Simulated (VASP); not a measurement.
# SnP5 (P4/mmm) in VASP: a series of runs, part 2 of 2

VASP 6.6.1.

## Step 4: Single point, PBE

This run uses another cell than the first one, of 20.48 Å³/atom.

Input file INCAR:

```
  ALGO = Normal
  EDIFF = 1E-6
  ENCUT = 500
  GGA = PE
  GGA_COMPAT = False
  ISIF = 2
  ISMEAR = 0
  LASPH = True
  LCHARG = False
  LREAL = False
  LWAVE = False
  NBANDS = 28
  NELM = 120
  PREC = Accurate
  SIGMA = 0.1
```

Input file KPOINTS:

```
k-points
0
Gamma
  4 4 4
```

Input file POSCAR:

```
SnP5
1.0
    4.0835573322      0.0000000000      0.0000000000
    0.0000000000      4.0835573322      0.0000000000
    0.0000000000      0.0000000000      7.3689304762
Sn P
1 5
Direct
    0.0000000000      0.0000000000      0.5000000000
    0.5000000000      0.5000000000      0.8304512113
    0.5000000000      0.5000000000      0.1695487887
    0.5000000000      0.5000000000      0.5000000000
    0.0000000000      0.5000000000      0.0000000000
    0.5000000000      0.0000000000      0.0000000000
```

The run is started by

```
$ cat potpaw_PBE.64/Sn_d/POTCAR potpaw_PBE.64/P/POTCAR > POTCAR
$ mpirun -np 1 vasp_std > vasp.out
```

Wall time 27 s (1 thread of Intel Xeon 6975P-C (Granite Rapids), shared host); peak memory 0.22 GiB.

Results (log left out):

```yaml
Free_energy: -27.7897 eV
Pressure: -0.2 GPa
Largest_force: 0.018 eV/Å
Band_gap_on_the_k_mesh: zero (an odd number of electrons rules out a gap without spin polarisation)
```

Forces on the atoms (eV/Å):
```
Sn   0.000  0.000  0.000
P    0.000  0.000  0.018
P    0.000  0.000 -0.018
P    0.000  0.000  0.000
P    0.000  0.000  0.000
P    0.000  0.000  0.000
```

Levels at points of the mesh, in eV from the Fermi level:
```
           k point  band 17  band 18  band 19  band 20  band 21  band 22
(0.00, 0.00, 0.00)    -2.37    -1.48    -1.48    -0.83     0.00     1.31
(0.50, 0.00, 0.00)    -1.18    -1.03    -0.77     0.68     0.75     0.86
(0.50, 0.50, 0.00)    -2.66    -2.47     0.18     1.79     2.09     2.09
(0.00, 0.00, 0.50)    -0.87    -0.46    -0.46     0.32     1.26     1.26
(0.50, 0.00, 0.50)    -1.17    -0.71    -0.64     0.26     1.04     1.51
(0.50, 0.50, 0.50)    -3.44     0.63     0.63     1.14     1.79     2.30
```

Caveat: the k points lie up to 0.38 Å⁻¹ apart, too coarse for converged energies and pressures of a metal; spin-orbit coupling is left out, which moves the levels of the heavy elements; an odd number of electrons without spin polarisation forces a metal; a magnetic or distorted state may lie lower.

## Step 5: Relaxation of cell and atoms, PBE

This run uses another cell than the first one, of 20.88 Å³/atom.

Input file INCAR:

```
SYSTEM = SnP5
PREC = Accurate
ENCUT = 500
EDIFF = 1E-7
ISMEAR = 0
SIGMA = 0.1
LREAL = .False.
LASPH = .True.
NELM = 120
ALGO = Normal
ISIF = 3
LWAVE = .False.
LCHARG = .False.
GGA = PE
IBRION = 2
NSW = 90
EDIFFG = -0.04
GGA_COMPAT = .False.
NELMIN = 4
```

Input file KPOINTS:

```
Automatic mesh
0
Gamma
  4 4 2
  0 0 0
```

Input file POSCAR:

```
SnP5
1.0
    3.8578527100      0.0000000000      0.0000000000
    0.0000000000      3.8578527100      0.0000000000
    0.0000000000      0.0000000000      8.4186831700
Sn P
1 5
Direct
    0.0000000000      0.0000000000      0.5000000000
    0.5000000000      0.5000000000      0.8733859900
    0.5000000000      0.5000000000      0.1266140100
    0.5000000000      0.5000000000      0.5000000000
    0.0000000000      0.5000000000      0.0000000000
    0.5000000000      0.0000000000      0.0000000000
```

The run is started by

```
$ cat potpaw_PBE.64/Sn_d/POTCAR potpaw_PBE.64/P/POTCAR > POTCAR
$ mpirun -np 1 vasp_std > vasp.out
```

It took 4.1 min on 1 thread of Intel Xeon 6975P-C (Granite Rapids), shared host; peak memory 0.22 GiB.

Results (log left out):

- Free energy: -28.1585 eV
- Relaxed volume: 20.04 Å³/atom
- Relaxed cell: a = 4.112 Å, b = 4.112 Å, c = 7.114 Å, α = 90.00°, β = 90.00°, γ = 90.00°
- Space group after relaxing (to 0.1 Å): P4/mmm (No. 123)
- Energy gained by relaxing: 319.0 meV/atom
- Ionic steps: 23
- Pressure after relaxing: 0.0 GPa
- Largest force after relaxing: 0.026 eV/Å
- Band gap on the k mesh: zero (an odd number of electrons rules out a gap without spin polarisation)

Forces on the atoms (eV/Å):
```
Sn   0.000  0.000  0.000
P    0.000  0.000  0.026
P    0.000  0.000 -0.026
P    0.000  0.000  0.000
P    0.000  0.000  0.000
P    0.000  0.000  0.000
```

Stress tensor (GPa, compression positive):
```
-0.07  0.00  0.00
 0.00 -0.07  0.00
 0.00  0.00  0.21
```

Step by step:
```
step  energy change (eV)  largest force (eV/Å)  pressure (GPa)  volume (Å³)
   1              0.0000                3.8256           12.32       125.30
   2             -0.3724                1.5327           -5.94       156.72
   3             -0.8720                0.4227            0.11       141.00
   4             -0.8725                0.3721            0.29       140.68
   5             -0.9447                0.2485           -0.87       142.53
   6             -0.9471                0.3838           -1.08       142.89
   7             -0.9853                0.6327           -0.86       140.38
   8             -1.1982                1.7153           -0.34       132.85
   9             -1.6222                2.9963            3.61       117.82
  10             -1.6322                2.8767            2.56       119.98
  11             -1.6315                2.9548            3.14       118.74
  12             -1.6356                2.9308            3.21       118.55
  13             -1.6450                2.8555            3.43       117.96
  14             -1.6504                2.6844            3.92       116.79
  15             -1.6625                2.6065            3.83       116.85
  16             -1.6968                2.3780            3.54       117.06
  17             -1.7566                1.9441            3.00       117.49
  18             -1.8438                1.1819            1.98       118.33
  19             -1.9125                0.0626            0.23       120.02
  20             -1.9132                0.0186            0.08       120.18
  21             -1.9132                0.0514            0.02       120.25
  22             -1.9134                0.0450            0.02       120.25
  23             -1.9138                0.0258            0.02       120.26
```

Final structure:
```
Sn P
1.0
     4.11151    0.00000    0.00000
     0.00000    4.11151    0.00000
     0.00000    0.00000    7.11407
Sn P
1 5
Direct
  0.00000 0.00000 0.50000
  0.50000 0.50000 0.83131
  0.50000 0.50000 0.16869
  0.50000 0.50000 0.50000
  0.00000 0.50000 0.00000
  0.50000 0.00000 0.00000
```

Levels at points of the mesh, in eV from the Fermi level:
| k point | band 16 | band 17 | band 18 | band 19 | band 20 | band 21 | band 22 | band 23 |
| --- | --- | --- | --- | --- | --- | --- | --- | --- |
| (0.00, 0.00, 0.00) | -2.52 | -2.52 | -1.69 | -1.69 | -1.00 | -0.11 | 1.07 | 1.07 |
| (0.50, 0.00, 0.00) | -1.80 | -1.41 | -1.29 | -0.95 | 0.50 | 0.77 | 0.86 | 0.95 |
| (0.50, 0.50, 0.00) | -4.65 | -2.53 | -2.47 | 0.07 | 1.31 | 2.12 | 2.12 | 3.98 |
| (0.00, 0.00, 0.50) | -3.20 | -1.06 | -0.43 | -0.43 | 0.54 | 1.04 | 1.04 | 1.22 |
| (0.50, 0.00, 0.50) | -1.77 | -1.26 | -0.92 | -0.68 | 0.27 | 0.78 | 1.39 | 1.93 |
| (0.50, 0.50, 0.50) | -3.34 | -3.34 | 0.57 | 0.57 | 1.24 | 1.31 | 2.65 | 3.44 |

Caveat: the k points lie up to 0.44 Å⁻¹ apart in the final cell, too coarse for converged energies and pressures of a metal; a cell axis changed by over 15 % at a fixed basis, so the end point is rough; spin-orbit coupling is left out, which moves the levels of the heavy elements; an odd number of electrons without spin polarisation forces a metal; a magnetic or distorted state may lie lower.

## Step 6: Relaxation of cell and atoms, PBE

Input file INCAR:

```
ALGO = Normal ; EDIFF = 1E-7
EDIFFG = -0.04 ; ENCUT = 500
GGA = PE ; GGA_COMPAT = F
IBRION = 2 ; ISIF = 3
ISMEAR = 0 ; LASPH = T
LCHARG = F ; LREAL = F
LWAVE = F ; NELM = 120
NELMIN = 4 ; NSW = 90
PREC = Accurate ; SIGMA = 0.1
```

Input file KPOINTS:

```
k-points
0
Gamma
  4 4 4
```

Input file POSCAR:

```
SnP5
1.0
    4.1137990642      0.0000000000      0.0000000000
    0.0000000000      4.1137990642      0.0000000000
    0.0000000000      0.0000000000      7.1175663504
Sn P
1 5
Direct
    0.0000000000      0.0000000000      0.5000000000
    0.5000000000      0.5000000000      0.8315101819
    0.5000000000      0.5000000000      0.1684898181
    0.5000000000      0.5000000000      0.5000000000
    0.0000000000      0.5000000000      0.0000000000
    0.5000000000      0.0000000000      0.0000000000
```

Potentials or basis: VASP PAW PBE potentials, release 64 (Sn_d, P).

The run is started by

```
$ cat potpaw_PBE.64/Sn_d/POTCAR potpaw_PBE.64/P/POTCAR > POTCAR
$ mpirun -np 1 vasp_std > vasp.out
```

Run time: 94 s. Hardware: 1 thread of Intel Xeon 6975P-C (Granite Rapids), shared host; peak memory 0.22 GiB.

The run converged. Its results:

```
Free energy                           : -27.7894 eV
Relaxed volume                        : 20.44 Å³/atom
Relaxed cell                          : a = 4.081 Å, b = 4.081 Å, c = 7.364 Å, α = 90.00°, β = 90.00°, γ = 90.00°
Space group after relaxing (to 0.1 Å) : P4/mmm (No. 123)
Energy gained by relaxing             : 4.9 meV/atom
Ionic steps                           : 6
Pressure after relaxing               : 0.0 GPa
Largest force after relaxing          : 0.012 eV/Å
Band gap on the k mesh                : zero (an odd number of electrons rules out a gap without spin polarisation)
```

Forces in eV/Å, atoms in the order of the input:
```
Sn   0.000  0.000  0.000
P    0.000  0.000  0.012
P    0.000  0.000 -0.012
P    0.000  0.000  0.000
P    0.000  0.000  0.000
P    0.000  0.000  0.000
```

The path:
```csv
step,energy change (eV),largest force (eV/Å),pressure (GPa),volume (Å³)
1,0.0000,0.1119,0.70,120.45
2,-0.0149,0.0272,0.02,121.98
3,-0.0198,0.1642,-0.83,123.86
4,-0.0271,0.0746,-0.57,123.62
5,-0.0275,0.0470,-0.51,123.54
6,-0.0292,0.0120,-0.05,122.65
```

Final structure:
```yaml
crystal:
  lattice:
    - [4.08109, 0.00000, 0.00000]
    - [0.00000, 4.08109, 0.00000]
    - [0.00000, 0.00000, 7.36402]
  atoms:
    - { symbol: Sn, position: [0.00000, 0.00000, 0.50000] }
    - { symbol: P, position: [0.50000, 0.50000, 0.83035] }
    - { symbol: P, position: [0.50000, 0.50000, 0.16965] }
    - { symbol: P, position: [0.50000, 0.50000, 0.50000] }
    - { symbol: P, position: [0.00000, 0.50000, 0.00000] }
    - { symbol: P, position: [0.50000, 0.00000, 0.00000] }
```

Levels at points of the mesh, in eV from the Fermi level:
```csv
k point,band 16,band 17,band 18,band 19,band 20,band 21,band 22,band 23
"(0.00, 0.00, 0.00)",-2.37,-2.37,-1.48,-1.48,-0.83,0.00,1.31,1.31
"(0.50, 0.00, 0.00)",-1.63,-1.18,-1.04,-0.77,0.68,0.76,0.87,1.11
"(0.50, 0.50, 0.00)",-4.58,-2.66,-2.47,0.17,1.79,2.10,2.10,4.01
"(0.00, 0.00, 0.50)",-2.93,-0.87,-0.46,-0.46,0.33,1.26,1.26,1.29
"(0.50, 0.00, 0.50)",-1.61,-1.17,-0.71,-0.64,0.27,1.05,1.51,1.91
"(0.50, 0.50, 0.50)",-3.44,-3.44,0.63,0.63,1.14,1.79,2.30,2.93
```

Caveat: the k points lie up to 0.38 Å⁻¹ apart in the final cell, too coarse for converged energies and pressures of a metal; spin-orbit coupling is left out, which moves the levels of the heavy elements; an odd number of electrons without spin polarisation forces a metal; a magnetic or distorted state may lie lower.

## Step 7: Overview

| task | cell | k mesh | gap on the mesh (eV) | pressure (GPa) | relaxed volume (Å³/atom) | largest force (eV/Å) |
| --- | --- | --- | --- | --- | --- | --- |
| single point | a = 4.114, b = 4.114, c = 7.118 Å, 6 atoms, atomic positions A | 4 × 4 × 2 | none | -0.1 | - | 0.01 |
| single point | a = 3.858, b = 3.858, c = 8.419 Å, 6 atoms, atomic positions B | 4 × 4 × 2 | none | 12.3 | - | 3.83 |
| single point | a = 4.084, b = 4.084, c = 7.369 Å, 6 atoms, atomic positions C | 4 × 4 × 4 | none | -0.2 | - | 0.02 |
| relaxation of cell and atoms | relaxed from a = 3.858, b = 3.858, c = 8.419 Å, 6 atoms, atomic positions B | 4 × 4 × 2 | none | 0.0 | 20.04 | 0.03 |
| relaxation of cell and atoms | relaxed from a = 4.114, b = 4.114, c = 7.118 Å, 6 atoms, atomic positions A | 4 × 4 × 4 | none | 0.0 | 20.44 | 0.01 |

Alike in all rows: level PBE; potentials or basis VASP PAW PBE potentials, release 64 (Sn_d, P); no spin polarisation; cutoff (eV) 500; smearing gaussian 0.1 eV.

Caveats: all runs use coarse meshes; spin-orbit coupling is left out, which moves the levels of the heavy elements; an odd number of electrons without spin polarisation forces a metal; a magnetic or distorted state may lie lower; this functional lacks dispersion, which binds layers or chains, so the pressure and a relaxed spacing across them are unreliable (at least some runs); a cell axis changed by over 15 % at a fixed basis, so the end point is rough (at least some runs).

Absolute energies hang on the potentials; compare differences alone.
